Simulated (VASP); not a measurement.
# Zr5Cl (P6/mmm) in VASP: notebook

Zr5Cl is run at these levels: PBE; tasks: single point.

Program: VASP 6.6.1. These are calculated values, not measurements. Logs are shortened: lines on timing, memory, paths and dates and some standing lists are left out, and cuts for length are marked.

### 1 The cell of the first run

The structure is hexagonal, space group P6/mmm (No. 191). Conventional cell: a = 5.143 Å, b = 5.143 Å, c = 5.803 Å, α = 90.00°, β = 90.00°, γ = 120.00°. Within 3.7 Å of Zr (site symmetry 3m) lie 8 Zr at 2.77 to 3.28 Å and 3 Cl at 3.33 Å. Zr (site symmetry 6/mmm) has 2 Cl at 2.90 Å and 12 Zr at 3.28 Å within 3.8 Å. Cl (site symmetry 6/mmm) has 14 Zr at 2.90 to 3.33 Å within 3.8 Å.

### 2 Single point, PBE

INCAR

```
SYSTEM = Zr5Cl
ALGO = Normal
EDIFF = 1E-6
ENCUT = 500
GGA = PE
GGA_COMPAT = .False.
ISIF = 2
ISMEAR = 0
LASPH = .True.
LCHARG = .True.
LELF = .True.
LREAL = .False.
LVHAR = .True.
LWAVE = .False.
NBANDS = 42
NELM = 120
PREC = Accurate
SIGMA = 0.2
```

KPOINTS

```
k-points
0
Gamma
  4 4 3
  0 0 0
```

POSCAR

```
Zr5Cl
1.0
    5.1428788471      0.0000000000      0.0000000000
   -2.5714394236      4.4538637302      0.0000000000
    0.0000000000      0.0000000000      5.8032791575
Zr Cl
5 1
Direct
    0.3333333333      0.6666666667      0.7389717756
    0.6666666667      0.3333333333      0.7389717756
    0.6666666667      0.3333333333      0.2610282244
    0.3333333333      0.6666666667      0.2610282244
    0.0000000000      0.0000000000      0.5000000000
    0.0000000000      0.0000000000      0.0000000000
```

Potentials or basis: VASP PAW PBE potentials, release 64 (Zr_sv, Cl).

Started as:

```bash
$ cat potpaw_PBE.64/Zr_sv/POTCAR potpaw_PBE.64/Cl/POTCAR > POTCAR
$ mpirun -np 1 vasp_std > vasp.out
```

OUTCAR:

```text
SYSTEM = Zr5Cl
   EDIFF = 1E-6
   ENCUT = 500
   GGA = PE
   ISIF = 2
   ISMEAR = 0
   LASPH = .True.
   LREAL = .False.
   NELM = 120
   PREC = Accurate

 ion  position               nearest neighbor table
   1  0.333  0.667  0.739-   4 2.77   2 2.97   2 2.97   2 2.97   4 3.03   5 3.28   5 3.28   5 3.28

   2  0.667  0.333  0.739-   3 2.77   1 2.97   1 2.97   1 2.97   3 3.03   5 3.28   5 3.28   5 3.28

   3  0.667  0.333  0.261-   2 2.77   4 2.97   4 2.97   4 2.97   2 3.03   5 3.28   5 3.28   5 3.28

   4  0.333  0.667  0.261-   1 2.77   3 2.97   3 2.97   3 2.97   1 3.03   5 3.28   5 3.28   5 3.28

   5  0.000  0.000  0.500-   6 2.90   6 2.90   3 3.28   4 3.28   1 3.28   2 3.28   2 3.28   3 3.28
                             1 3.28   4 3.28   2 3.28   3 3.28   1 3.28   4 3.28
   6  0.000  0.000  0.000-   5 2.90   5 2.90

  LATTYP: Found a hexagonal cell.
 ALAT       =     5.1428788471
 C/A-ratio  =     1.1284106295

  Lattice vectors:

 A1 = (   5.1428788471,   0.0000000000,   0.0000000000)
 A2 = (  -2.5714394236,   4.4538637302,   0.0000000000)
 A3 = (   0.0000000000,   0.0000000000,   5.8032791575)

Analysis of symmetry for initial positions (statically):
=====================================================================
 Subroutine PRICEL returns:
 Original cell was already a primitive cell.

 Routine SETGRP: Setting up the symmetry group for a
 hexagonal supercell.

 Subroutine GETGRP returns: Found 24 space group operations
 (whereof 24 operations were pure point group operations)
 out of a pool of 24 trial point group operations.

The static configuration has the point symmetry D_6h.

Analysis of symmetry for dynamics (positions and initial velocities):
=====================================================================
 Subroutine PRICEL returns:
 Original cell was already a primitive cell.

 Routine SETGRP: Setting up the symmetry group for a
 hexagonal supercell.

 Subroutine GETGRP returns: Found 24 space group operations
 (whereof 24 operations were pure point group operations)
 out of a pool of 24 trial point group operations.

The dynamic configuration has the point symmetry D_6h.

 Subroutine INISYM returns: Found 24 space group operations
 (whereof 24 operations are pure point group operations),
 and found     1 'primitive' translations

[... 84 lines left out ...]
   NELM   =    120;   NELMIN=  2; NELMDL= -5     # of ELM steps
   EDIFF  = 0.1E-05   stopping-criterion for ELM
   LREAL  =      F    real-space projection
   EDIFFG = 0.1E-04   stopping-criterion for IOM
   NSW    =      0    number of steps for IOM
   IBRION =     -1    ionic relax: 0-MD 1-quasi-New 2-CG
   NFREE  =      0    steps in history (QN), initial steepest desc. (CG)
   ISIF   =      2    stress and relaxation
   ISYM   =      2    0-nonsym 1-usesym 2-fastsym
   POTIM  = 0.5000    time-step for ionic-motion
   TEBEG  =    0.0;   TEEND  =   0.0 temperature during run
   PSTRESS=    0.0 pullay stress
   NELECT =      67.0000    total number of electrons
   NUPDOWN=      -1.0000    fix difference up-down
   EMIN   =  10.00;   EMAX   =-10.00  energy-range for DOS
   EFERMI =   0.00;   METHOD = LEGACY
   ISMEAR =     0;   SIGMA  =   0.20  broadening in eV -4-tet -1-fermi 0-gaus
   EFERMI_NEDOS =   21; number of points for ismear=-14 and -15
   IALGO  =     38    algorithm
   IMIX   =      4    mixing-type and parameters
     AMIX     =   0.40;   BMIX     =  1.00
     AMIX_MAG =   1.60;   BMIX_MAG =  1.00
  volume/ion in A,a.u.               =      22.15       149.51
  Fermi-wavevector in a.u.,A,eV,Ry     =   1.302849  2.462028 23.094753  1.697416
  Thomas-Fermi vector in A             =   2.433890
   LORBIT       =      0    0 simple, 1 ext, 2 COOP (PROOUT), +10 PAW based schemes
   GGA     = PE    functional components
   LHFCALC =     F    Hartree Fock is set to
   AEXX    =    0.0000 exact exchange contribution
   IVDW    =     0    specifies the selected vdW correction
   LEPSILON=     F    determine dielectric tensor
   LRPA    =     F    only Hartree local field effects (RPA)
 non-spin polarized calculation
 Gauss-broadening in eV      SIGMA  =   0.20
  energy-cutoff  :      500.00
  volume of cell :      132.93
 maximum number of plane-waves:      3405
 NGX is ok and might be reduce to    40

 number of electron      67.0000004 magnetization

 Free energy of the ion-electron system (eV)
  ---------------------------------------------------
  ext. energy  EPLUGINS =         0.00000000
  ---------------------------------------------------
  free energy    TOTEN  =       -42.98725277 eV

  energy without entropy =      -42.87293315  energy(sigma->0) =      -42.93009296

 E-fermi :   8.7342     XC(G=0): -10.9846

 val. band max:        8.7260037191   @ k =   0.5000   0.0000   0.3333
 cond. band min:       8.7453663295   @ k =   0.5000   0.0000   0.0000
 fundamental gap:      0.0193626105
 Fermi energy:         8.7342309180

 k-point     1 :       0.0000    0.0000    0.0000
  band No.  band energies     occupation
      1     -39.9326      2.00000
      2     -39.7921      2.00000
      3     -39.6548      2.00000
      4     -39.6452      2.00000
      5     -39.4896      2.00000
      6     -18.4911      2.00000
[... 349 lines left out ...]
     41      11.0867      0.00000
     42      11.2808      0.00000

------------------------ aborting loop because EDIFF is reached ----------------------------------------

  FORCE on cell =-STRESS in cart. coord.  units (eV):
  Direction    XX          YY          ZZ          XY          YZ          ZX
  --------------------------------------------------------------------------------------
  -------------------------------------------------------------------------------------
  Total        0.0933205      0.0933205      0.2169424     -0.0000000      0.0000000      0.0000000
  in kB        1.1247882      1.1247882      2.6147987     -0.0000000      0.0000000      0.0000000
  external PRESSURE =       1.6214583 kB  Pullay stress =       0.0000000 kB

 VOLUME and BASIS-vectors are now :
 -----------------------------------------------------------------------------
  energy-cutoff  :      500.00
  volume of cell :      132.93
      direct lattice vectors                 reciprocal lattice vectors
     5.142878847  0.000000000  0.000000000     0.194443624  0.112262079  0.000000000
    -2.571439424  4.453863730  0.000000000     0.000000000  0.224524157  0.000000000
     0.000000000  0.000000000  5.803279157     0.000000000  0.000000000  0.172316370

 POSITION                                       TOTAL-FORCE (eV/Angst)
 -----------------------------------------------------------------------------------
     -0.00000      2.96924      4.28846        -0.000000      0.000000      0.024424
      2.57144      1.48462      4.28846         0.000000      0.000000      0.024424
      2.57144      1.48462      1.51482         0.000000     -0.000000     -0.024424
     -0.00000      2.96924      1.51482        -0.000000      0.000000     -0.024424
      0.00000      0.00000      2.90164        -0.000000      0.000000      0.000000
      0.00000      0.00000      0.00000        -0.000000      0.000000      0.000000
 -----------------------------------------------------------------------------------
    total drift:                                0.000000     -0.000000     -0.000000

  FREE ENERGIE OF THE ION-ELECTRON SYSTEM (eV)
  ---------------------------------------------------
  free  energy   TOTEN  =       -42.9872527695 eV

  energy  without entropy=      -42.8729331521  energy(sigma->0) =      -42.93009296
```

OSZICAR:

```text
N       E                     dE             d eps       ncg     rms          rms(c)
DAV:   1     0.669649478147E+03    0.66965E+03   -0.34393E+04   672   0.151E+03
DAV:   2     0.164048962005E+02   -0.65324E+03   -0.63686E+03   760   0.453E+02
DAV:   3    -0.400493441708E+02   -0.56454E+02   -0.55190E+02  1136   0.960E+01
DAV:   4    -0.446184357290E+02   -0.45691E+01   -0.45058E+01  1008   0.254E+01
DAV:   5    -0.448831571042E+02   -0.26472E+00   -0.26428E+00   984   0.487E+00    0.251E+01
DAV:   6    -0.431586361936E+02    0.17245E+01   -0.44744E+00   776   0.994E+00    0.122E+01
DAV:   7    -0.430243359696E+02    0.13430E+00   -0.18015E+00  1004   0.666E+00    0.436E+00
DAV:   8    -0.430095359748E+02    0.14800E-01   -0.75185E-01   818   0.373E+00    0.258E+00
DAV:   9    -0.429853522953E+02    0.24184E-01   -0.17274E-01   852   0.216E+00    0.712E-01
DAV:  10    -0.429870618240E+02   -0.17095E-02   -0.13319E-02   894   0.698E-01    0.146E-01
DAV:  11    -0.429872444360E+02   -0.18261E-03   -0.93945E-04   998   0.169E-01    0.631E-02
DAV:  12    -0.429872412287E+02    0.32073E-05   -0.75969E-05   912   0.554E-02    0.239E-02
DAV:  13    -0.429872518485E+02   -0.10620E-04   -0.18346E-05   912   0.260E-02    0.531E-03
DAV:  14    -0.429872527695E+02   -0.92100E-06   -0.11648E-06   576   0.695E-03
   1 F= -.42987253E+02 E0= -.42930093E+02  d E =-.114320E+00
```

Run time: 51 s. Hardware: 1 thread of Intel Xeon 8481C, shared host; peak memory 0.25 GiB.

Results:

* Free energy: -42.9873 eV
* Pressure: 0.2 GPa
* Largest force: 0.024 eV/Å
* Band gap on the k mesh: zero (an odd number of electrons rules out a gap without spin polarisation)

Forces on the atoms (eV/Å):
```
Zr   0.000  0.000  0.024
Zr   0.000  0.000  0.024
Zr   0.000  0.000 -0.024
Zr   0.000  0.000 -0.024
Zr   0.000  0.000  0.000
Cl   0.000  0.000  0.000
```

Caveat: the k points lie up to 0.36 Å⁻¹ apart, too coarse for converged energies and pressures of a metal.

### 3 Single point, PBE

This run uses another cell than the first one, of 26.03 Å³/atom.

INCAR

```
PREC = Accurate
ENCUT = 500
EDIFF = 1E-6
ISMEAR = 0
SIGMA = 0.2
LREAL = F
LASPH = T
NELM = 120
ALGO = Normal
ISIF = 2
LWAVE = F
LCHARG = F
GGA = PE
NBANDS = 42
GGA_COMPAT = F
```

KPOINTS

```
Automatic mesh
0
Gamma
  3 3 4
```

POSCAR

```
Zr5Cl
1.0
    6.0078259394      0.0000000000      0.0000000000
   -3.0039129697      5.2029298850      0.0000000000
    0.0000000000      0.0000000000      4.9959323715
Zr Cl
5 1
Direct
    0.5000000000      0.5000000000      0.5000000000
    0.0000000000      0.5000000000      0.5000000000
    0.5000000000      0.0000000000      0.5000000000
    0.6666666667      0.3333333333      0.0000000000
    0.3333333333      0.6666666667      0.0000000000
    0.0000000000      0.0000000000      0.0000000000
```

Potentials or basis: VASP PAW PBE potentials, release 64 (Zr_sv, Cl).

Started as:

```bash
$ cat potpaw_PBE.64/Zr_sv/POTCAR potpaw_PBE.64/Cl/POTCAR > POTCAR
$ mpirun -np 1 vasp_std > vasp.out
```

Run time: 78 s. Hardware: 1 thread of AMD EPYC (Zen 3), shared host; peak memory 0.25 GiB.

It converged, with:

```
Free energy            : -40.3895 eV
Pressure               : 0.4 GPa
Band gap on the k mesh : zero (an odd number of electrons rules out a gap without spin polarisation)
```

Stress tensor (GPa, compression positive):
```
0.39 0.00 0.00
0.00 0.39 0.00
0.00 0.00 0.53
```

Levels at points of the mesh, in eV from the Fermi level:
| k point | band 32 | band 33 | band 34 | band 35 | band 36 | band 37 |
| --- | --- | --- | --- | --- | --- | --- |
| (0.00, 0.00, 0.00) | -0.95 | -0.81 | -0.81 | 0.15 | 0.56 | 0.56 |
| (0.00, 0.00, 0.50) | -0.08 | 0.27 | 0.27 | 0.62 | 0.62 | 0.70 |

Caveat: the k points lie up to 0.40 Å⁻¹ apart, too coarse for converged energies and pressures of a metal.

The gap in the log of VASP goes by the Fermi energy; the results here count the filled bands.